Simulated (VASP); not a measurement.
# Si2S (P6_3/mmc) in VASP: further runs

Runs on Si2S. Level: PBE. Tasks: single point, relaxation of cell and atoms.

Program: VASP 6.6.1. These are calculated values, not measurements. Logs are shortened: lines on timing, memory, paths and dates and some standing lists are left out, and cuts for length are marked.

## Step 1: The cell of the first run

Symmetry: P6_3/mmc, No. 194, hexagonal system. The conventional cell has a = 2.716 Å, b = 2.716 Å, c = 9.463 Å, α = 90.00°, β = 90.00°, γ = 120.00°. Si (site symmetry 3m) has 3 S at 2.11 Å and 9 Si at 2.47 to 2.72 Å within 2.8 Å. Within 2.8 Å of S (site symmetry -6m2) lie 6 Si at 2.11 Å and 6 S at 2.72 Å.

## Step 2: Single point, PBE

File INCAR:

```
SYSTEM = Si2S
ALGO = Normal
EDIFF = 1E-6
ENCUT = 520
GGA = PE
ISIF = 2
ISMEAR = 0
LASPH = .TRUE.
LCHARG = .FALSE.
LREAL = .FALSE.
LWAVE = .FALSE.
NBANDS = 23
NELM = 80
PREC = Accurate
SIGMA = 0.1
```

File KPOINTS:

```
k-points
0
G
  6 6 2
  0 0 0
```

File POSCAR:

```
Si2S
1.0
    2.7159789130      0.0000000000      0.0000000000
   -1.3579894565      2.3521067348      0.0000000000
    0.0000000000      0.0000000000      9.4629742480
Si S
4 2
Direct
    0.6666666667      0.3333333333      0.8993957694
    0.3333333333      0.6666666667      0.3993957694
    0.6666666667      0.3333333333      0.6006042306
    0.3333333333      0.6666666667      0.1006042306
    0.0000000000      0.0000000000      0.7500000000
    0.0000000000      0.0000000000      0.2500000000
```

Potentials or basis: VASP PAW PBE potentials, release 64 (Si, S).

The run is started by

```bash
$ cat potpaw_PBE.64/Si/POTCAR potpaw_PBE.64/S/POTCAR > POTCAR
$ mpirun -np 1 vasp_std > vasp.out
```

OUTCAR:

```text
SYSTEM = Si2S
   EDIFF = 1E-6
   ENCUT = 520
   GGA = PE
   ISIF = 2
   ISMEAR = 0
   LASPH = .TRUE.
   LREAL = .FALSE.
   NELM = 80
   PREC = Accurate

 ion  position               nearest neighbor table
   1  0.667  0.333  0.899-   5 2.11   5 2.11   5 2.11   4 2.47   4 2.47   4 2.47   3 2.83
   2  0.333  0.667  0.399-   6 2.11   6 2.11   6 2.11   3 2.47   3 2.47   3 2.47   4 2.83
   3  0.667  0.333  0.601-   5 2.11   5 2.11   5 2.11   2 2.47   2 2.47   2 2.47   1 2.83
   4  0.333  0.667  0.101-   6 2.11   6 2.11   6 2.11   1 2.47   1 2.47   1 2.47   2 2.83
   5  0.000  0.000  0.750-   1 2.11   3 2.11   1 2.11   3 2.11   1 2.11   3 2.11
   6  0.000  0.000  0.250-   2 2.11   4 2.11   2 2.11   4 2.11   2 2.11   4 2.11

  LATTYP: Found a hexagonal cell.
 ALAT       =     2.7159789130
 C/A-ratio  =     3.4841854636

  Lattice vectors:

 A1 = (   2.7159789130,   0.0000000000,   0.0000000000)
 A2 = (  -1.3579894565,   2.3521067348,   0.0000000000)
 A3 = (   0.0000000000,   0.0000000000,   9.4629742480)

Analysis of symmetry for initial positions (statically):
=====================================================================
 Subroutine PRICEL returns:
 Original cell was already a primitive cell.

 Routine SETGRP: Setting up the symmetry group for a
 hexagonal supercell.

 Subroutine GETGRP returns: Found 24 space group operations
 (whereof 12 operations were pure point group operations)
 out of a pool of 24 trial point group operations.

The static configuration has the point symmetry D_3d.
 The point group associated with its full space group is D_6h.

Analysis of symmetry for dynamics (positions and initial velocities):
=====================================================================
 Subroutine PRICEL returns:
 Original cell was already a primitive cell.

 Routine SETGRP: Setting up the symmetry group for a
 hexagonal supercell.

 Subroutine GETGRP returns: Found 24 space group operations
 (whereof 12 operations were pure point group operations)
 out of a pool of 24 trial point group operations.

The dynamic configuration has the point symmetry D_3d.
 The point group associated with its full space group is D_6h.

 Subroutine INISYM returns: Found 24 space group operations
 (whereof 12 operations are pure point group operations),
 and found     1 'primitive' translations

----------------------------------------------------------------------------------------

                                     Primitive cell

  volume of cell :      60.4521

  direct lattice vectors                    reciprocal lattice vectors
     2.715978913  0.000000000  0.000000000     0.368191371  0.212575387  0.000000000
    -1.357989456  2.352106735  0.000000000     0.000000000  0.425150774  0.000000000
     0.000000000  0.000000000  9.462974248     0.000000000  0.000000000  0.105675021

  length of vectors
     2.715978913  2.715978913  9.462974248     0.425150774  0.425150774  0.105675021

  position of ions in fractional coordinates (direct lattice)
     0.666666667  0.333333333  0.899395769
     0.333333333  0.666666667  0.399395769
     0.666666667  0.333333333  0.600604231
     0.333333333  0.666666667  0.100604231
     0.000000000  0.000000000  0.750000000
     0.000000000  0.000000000  0.250000000

  ion indices of the primitive-cell ions
   primitive index   ion index
                 1           1
                 2           2
                 3           3
                 4           4
                 5           5
                 6           6

----------------------------------------------------------------------------------------

 KPOINTS: k-points

Automatic generation of k-mesh.
 Grid dimensions read from file:
 generate k-points for:    6    6    2

 Generating k-lattice:

  Cartesian coordinates                     Fractional coordinates (reciprocal lattice)
     0.061365229  0.035429231  0.000000000     0.166666667  0.000000000  0.000000000
     0.000000000  0.070858462  0.000000000     0.000000000  0.166666667  0.000000000
     0.000000000  0.000000000  0.052837510     0.000000000  0.000000000  0.500000000

  Length of vectors
     0.070858462  0.070858462  0.052837510

  Shift w.r.t. Gamma in fractional coordinates (k-lattice)
     0.000000000  0.000000000  0.000000000

 Subroutine IBZKPT returns following result:
 ===========================================

 Found     14 irreducible k-points:

 Following reciprocal coordinates:
            Coordinates               Weight
  0.000000  0.000000  0.000000      1.000000
  0.166667  0.000000  0.000000      6.000000
  0.333333  0.000000  0.000000      6.000000
  0.500000  0.000000  0.000000      3.000000
  0.166667  0.166667  0.000000      6.000000
  0.333333  0.166667  0.000000     12.000000
  0.333333  0.333333  0.000000      2.000000
  0.000000  0.000000  0.500000      1.000000
  0.166667  0.000000  0.500000      6.000000
  0.333333  0.000000  0.500000      6.000000
  0.500000  0.000000  0.500000      3.000000
  0.166667  0.166667  0.500000      6.000000
  0.333333  0.166667  0.500000     12.000000
  0.333333  0.333333  0.500000      2.000000
   k-points           NKPTS =     14   k-points in BZ     NKDIM =     14   number of bands    NBANDS=     23
   number of dos      NEDOS =    301   number of ions     NIONS =      6
   total plane-waves  NPLWV =  28000
   dimension x,y,z NGX =    20 NGY =   20 NGZ =   70
   dimension x,y,z NGXF=    40 NGYF=   40 NGZF=  140
   ions per type =               4   2
   NGX,Y,Z   is equivalent  to a cutoff of  12.24, 12.24, 12.30 a.u.
   NGXF,Y,Z  is equivalent  to a cutoff of  24.48, 24.48, 24.60 a.u.
 SYSTEM =  Si2S
   PREC   = accura    normal or accurate (medium, high low for compatibility)
   ISTART =      0    job   : 0-new  1-cont  2-samecut
   ICHARG =      2    charge: 1-file 2-atom 10-const
   ISPIN  =      1    spin polarized calculation?
   LNONCOLLINEAR =      F non collinear calculations
   LSORBIT =      F    spin-orbit coupling
   LASPH  =      T    aspherical Exc in radial PAW
   ENCUT  =  520.0 eV  38.22 Ry    6.18 a.u.   5.05  5.05 17.59*2*pi/ulx,y,z
   NELM   =     80;   NELMIN=  2; NELMDL= -5     # of ELM steps
   EDIFF  = 0.1E-05   stopping-criterion for ELM
   LREAL  =      F    real-space projection
   EDIFFG = 0.1E-04   stopping-criterion for IOM
   NSW    =      0    number of steps for IOM
   IBRION =     -1    ionic relax: 0-MD 1-quasi-New 2-CG
   NFREE  =      0    steps in history (QN), initial steepest desc. (CG)
   ISIF   =      2    stress and relaxation
   ISYM   =      2    0-nonsym 1-usesym 2-fastsym
   POTIM  = 0.5000    time-step for ionic-motion
   TEBEG  =    0.0;   TEEND  =   0.0 temperature during run
   PSTRESS=    0.0 pullay stress
   NELECT =      28.0000    total number of electrons
   NUPDOWN=      -1.0000    fix difference up-down
   EMIN   =  10.00;   EMAX   =-10.00  energy-range for DOS
   EFERMI =   0.00;   METHOD = LEGACY
   ISMEAR =     0;   SIGMA  =   0.10  broadening in eV -4-tet -1-fermi 0-gaus
   EFERMI_NEDOS =   21; number of points for ismear=-14 and -15
   IALGO  =     38    algorithm
   IMIX   =      4    mixing-type and parameters
     AMIX     =   0.40;   BMIX     =  1.00
     AMIX_MAG =   1.60;   BMIX_MAG =  1.00
  volume/ion in A,a.u.               =      10.08        67.99
  Fermi-wavevector in a.u.,A,eV,Ry     =   1.266652  2.393624 21.829270  1.604406
  Thomas-Fermi vector in A             =   2.399841
   LORBIT       =      0    0 simple, 1 ext, 2 COOP (PROOUT), +10 PAW based schemes
   GGA     = PE    functional components
   LHFCALC =     F    Hartree Fock is set to
   AEXX    =    0.0000 exact exchange contribution
   IVDW    =     0    specifies the selected vdW correction
   LEPSILON=     F    determine dielectric tensor
   LRPA    =     F    only Hartree local field effects (RPA)
 non-spin polarized calculation
 Gauss-broadening in eV      SIGMA  =   0.10
  energy-cutoff  :      520.00
  volume of cell :       60.45
 maximum number of plane-waves:      1648
   NGX = 11   NGY = 11   NGZ = 35

 number of electron      28.0000000 magnetization

 Free energy of the ion-electron system (eV)
  ---------------------------------------------------
  ext. energy  EPLUGINS =         0.00000000
  ---------------------------------------------------
  free energy    TOTEN  =       -19.67410220 eV

  energy without entropy =      -19.65331377  energy(sigma->0) =      -19.66370798

 E-fermi :  15.8363     XC(G=0): -12.8398

 val. band max:       15.8356031266   @ k =   0.3333   0.0000   0.5000
 cond. band min:      15.8576003750   @ k =   0.3333   0.1667   0.0000
 fundamental gap:      0.0219972484
 Fermi energy:        15.8363038119

 k-point     1 :       0.0000    0.0000    0.0000
  band No.  band energies     occupation
      1      -6.0483      2.00000
      2      -5.7861      2.00000
      3      -0.5305      2.00000
      4       1.9298      2.00000
      5       3.2678      2.00000
      6       8.4346      2.00000
[... 15 lines left out ...]
     22      22.8691      0.00000
     23      22.8806      0.00000

 k-point     2 :       0.1667    0.0000    0.0000
  band No.  band energies     occupation
      1      -5.3794      2.00000
      2      -5.1252      2.00000
      3       0.1705      2.00000
      4       2.5790      2.00000
      5       3.9571      2.00000
      6       8.9584      2.00000
[... 15 lines left out ...]
     22      22.2075      0.00000
     23      23.0774      0.00000

 k-point     3 :       0.3333    0.0000    0.0000
  band No.  band energies     occupation
      1      -3.4473      2.00000
      2      -3.2218      2.00000
      3       2.2289      2.00000
      4       4.4241      2.00000
      5       4.9700      2.00000
      6       5.3217      2.00000
[... 15 lines left out ...]
     22      22.4601      0.00000
     23      22.4752      0.00000
[... 235 lines left out ...]
 k-point    13 :       0.3333    0.1667    0.5000
  band No.  band energies     occupation
      1      -1.6394      2.00000
      2      -1.6394      2.00000
      3       3.4094      2.00000
      4       3.4094      2.00000
      5       4.8724      2.00000
      6       4.8724      2.00000
[... 15 lines left out ...]
     22      20.6456      0.00000
     23      23.7801      0.00000

 k-point    14 :       0.3333    0.3333    0.5000
  band No.  band energies     occupation
      1      -0.2114      2.00000
      2      -0.2114      2.00000
      3       3.1685      2.00000
      4       3.1685      2.00000
      5       4.7726      2.00000
      6       4.7726      2.00000
[... 15 lines left out ...]
     22      23.1903      0.00000
     23      24.7281      0.00000

------------------------ aborting loop because EDIFF is reached ----------------------------------------

  FORCE on cell =-STRESS in cart. coord.  units (eV):
  Direction    XX          YY          ZZ          XY          YZ          ZX
  --------------------------------------------------------------------------------------
  -------------------------------------------------------------------------------------
  Total       33.9593893     33.9593893     40.9755318      0.0000000      0.0000000      0.0000000
  in kB      900.0349558    900.0349558   1085.9856928      0.0000000      0.0000000      0.0000000
  external PRESSURE =     962.0185348 kB  Pullay stress =       0.0000000 kB

 VOLUME and BASIS-vectors are now :
 -----------------------------------------------------------------------------
  energy-cutoff  :      520.00
  volume of cell :       60.45
      direct lattice vectors                 reciprocal lattice vectors
     2.715978913  0.000000000  0.000000000     0.368191371  0.212575387  0.000000000
    -1.357989456  2.352106735  0.000000000     0.000000000  0.425150774  0.000000000
     0.000000000  0.000000000  9.462974248     0.000000000  0.000000000  0.105675021

 POSITION                                       TOTAL-FORCE (eV/Angst)
 -----------------------------------------------------------------------------------
      1.35799      0.78404      8.51096         0.000000     -0.000000      5.461762
     -0.00000      1.56807      3.77947        -0.000000     -0.000000      5.461762
      1.35799      0.78404      5.68350         0.000000     -0.000000     -5.461762
     -0.00000      1.56807      0.95202        -0.000000      0.000000     -5.461762
      0.00000      0.00000      7.09723         0.000000     -0.000000     -0.000000
      0.00000      0.00000      2.36574        -0.000000      0.000000     -0.000000
 -----------------------------------------------------------------------------------
    total drift:                                0.000000      0.000000     -0.000000

  FREE ENERGIE OF THE ION-ELECTRON SYSTEM (eV)
  ---------------------------------------------------
  free  energy   TOTEN  =       -19.6741021966 eV

  energy  without entropy=      -19.6533137661  energy(sigma->0) =      -19.66370798
```

Run time: 6.9 s. Hardware: 1 thread of Intel Xeon 6975P-C (Granite Rapids), shared host; peak memory 0.16 GiB.

What came out:

```
Free energy            : -19.6741 eV
Pressure               : 96.2 GPa
Largest force          : 5.462 eV/Å
Band gap on the k mesh : zero (band 14 reaches 20.40 eV, above the bottom of band 15 at 12.24 eV)
```

Forces on the atoms (eV/Å):
```
Si   0.000  0.000  5.462
Si   0.000  0.000  5.462
Si   0.000  0.000 -5.462
Si   0.000  0.000 -5.462
S    0.000  0.000  0.000
S    0.000  0.000  0.000
```

Stress tensor (GPa, compression positive):
```
 90.00   0.00   0.00
  0.00  90.00   0.00
  0.00   0.00 108.60
```

Caveat: the k points lie up to 0.45 Å⁻¹ apart; forces of over 1 eV/Å act on the atoms, so gaps and moduli don't describe the material at rest.

## Step 3: Single point, PBE

This run uses another cell than the first one, of 16.27 Å³/atom, 1.615 times its volume.

File INCAR:

```
PREC     = Accurate       # precision mode
ENCUT    = 520            # plane-wave cutoff, eV
EDIFF    = 1E-7           # SCF threshold, eV
ISMEAR   = 0              # smearing method
SIGMA    = 0.1            # smearing width, eV
LREAL    = F              # projectors in reciprocal space
LASPH    = T              # aspherical terms in the spheres
NELM     = 80             # most SCF steps
ALGO     = Normal         # electronic algorithm
ISIF     = 2              # what is computed and relaxed
LWAVE    = F              # write WAVECAR
LCHARG   = F              # write CHGCAR
GGA      = PE             # functional
NBANDS   = 23             # bands
```

File KPOINTS:

```
Automatic mesh
0
Gamma
  12 12 4
```

File POSCAR:

```
Si2S
1.0
    3.4237174285      0.0000000000      0.0000000000
   -1.7118587143      2.9650262685      0.0000000000
    0.0000000000      0.0000000000      9.6185849643
Si S
4 2
Direct
    0.6666666667      0.3333333333      0.9269685893
    0.3333333333      0.6666666667      0.4269685893
    0.6666666667      0.3333333333      0.5730314107
    0.3333333333      0.6666666667      0.0730314107
    0.0000000000      0.0000000000      0.7500000000
    0.0000000000      0.0000000000      0.2500000000
```

Potentials or basis: VASP PAW PBE potentials, release 64 (Si, S).

The run is started by

```bash
$ cat potpaw_PBE.64/Si/POTCAR potpaw_PBE.64/S/POTCAR > POTCAR
$ mpirun -np 1 vasp_std > vasp.out
```

It took 55 s on 1 thread of Intel Xeon 6975P-C (Granite Rapids), shared host; peak memory 0.27 GiB.

The run converged. Its results:

```yaml
Free_energy: -28.2548 eV
Pressure: 0.0 GPa
Largest_force: 0.014 eV/Å
Band_gap_on_the_k_mesh: zero (band 14 reaches 9.60 eV, above the bottom of band 15 at 6.73 eV)
```

Forces on the atoms (eV/Å):
```
Si   0.000  0.000  0.014
Si   0.000  0.000  0.014
Si   0.000  0.000 -0.014
Si   0.000  0.000 -0.014
S    0.000  0.000  0.000
S    0.000  0.000  0.000
```

Levels at points of the mesh, in eV from the Fermi level:
| k point | band 12 | band 13 | band 14 | band 15 | band 16 | band 17 |
| --- | --- | --- | --- | --- | --- | --- |
| (0.00, 0.00, 0.00) | 1.23 | 1.23 | 1.31 | 1.45 | 1.45 | 3.28 |
| (0.50, 0.00, 0.00) | -3.02 | -1.81 | -1.09 | 0.20 | 0.84 | 1.05 |
| (0.00, 0.00, 0.50) | 0.17 | 1.32 | 1.32 | 1.32 | 1.32 | 3.46 |
| (0.50, 0.00, 0.50) | -3.36 | -0.72 | -0.72 | -0.24 | -0.24 | 1.32 |

## Step 4: Single point, PBE

This run uses another cell than the first one, of 16.27 Å³/atom, 1.615 times its volume.

File INCAR:

```
SYSTEM = Si2S
PREC = Accurate
ENCUT = 520
EDIFF = 1E-6
ISMEAR = 0
SIGMA = 0.1
LREAL = .False.
LASPH = .True.
NELM = 80
ALGO = Normal
ISIF = 2
LWAVE = .False.
LCHARG = .False.
GGA = PE
NBANDS = 23
```

File KPOINTS:

```
Automatic mesh
0
Gamma
  12 12 4
  0 0 0
```

File POSCAR:

```
Si2S
1.0
    3.4237037937      0.0000000000      0.0000000000
   -1.7118518969      2.9650144604      0.0000000000
    0.0000000000      0.0000000000      9.6185800881
Si S
4 2
Direct
    0.6666666667      0.3333333333      0.9269683633
    0.3333333333      0.6666666667      0.4269683633
    0.6666666667      0.3333333333      0.5730316367
    0.3333333333      0.6666666667      0.0730316367
    0.0000000000      0.0000000000      0.7500000000
    0.0000000000      0.0000000000      0.2500000000
```

The run is started by

```bash
$ cat potpaw_PBE.64/Si/POTCAR potpaw_PBE.64/S/POTCAR > POTCAR
$ mpirun -np 1 vasp_std > vasp.out
```

Wall time 51 s (1 thread of Intel Xeon 6975P-C (Granite Rapids), shared host); peak memory 0.27 GiB.

It converged, with:

* Free energy: -28.2548 eV
* Pressure: 0.0 GPa
* Largest force: 0.014 eV/Å
* Band gap on the k mesh: zero (band 14 reaches 9.60 eV, above the bottom of band 15 at 6.73 eV)

Forces in eV/Å, atoms in the order of the input:
```
Si   0.000  0.000  0.014
Si   0.000  0.000  0.014
Si   0.000  0.000 -0.014
Si   0.000  0.000 -0.014
S    0.000  0.000  0.000
S    0.000  0.000  0.000
```

Levels at points of the mesh, in eV from the Fermi level:
| k point | band 12 | band 13 | band 14 | band 15 | band 16 | band 17 |
| --- | --- | --- | --- | --- | --- | --- |
| (0.00, 0.00, 0.00) | 1.23 | 1.23 | 1.31 | 1.45 | 1.45 | 3.28 |
| (0.50, 0.00, 0.00) | -3.02 | -1.81 | -1.09 | 0.20 | 0.84 | 1.05 |
| (0.00, 0.00, 0.50) | 0.17 | 1.32 | 1.32 | 1.32 | 1.32 | 3.46 |
| (0.50, 0.00, 0.50) | -3.36 | -0.72 | -0.72 | -0.24 | -0.24 | 1.32 |

(Part 1 of 2 ends here.)
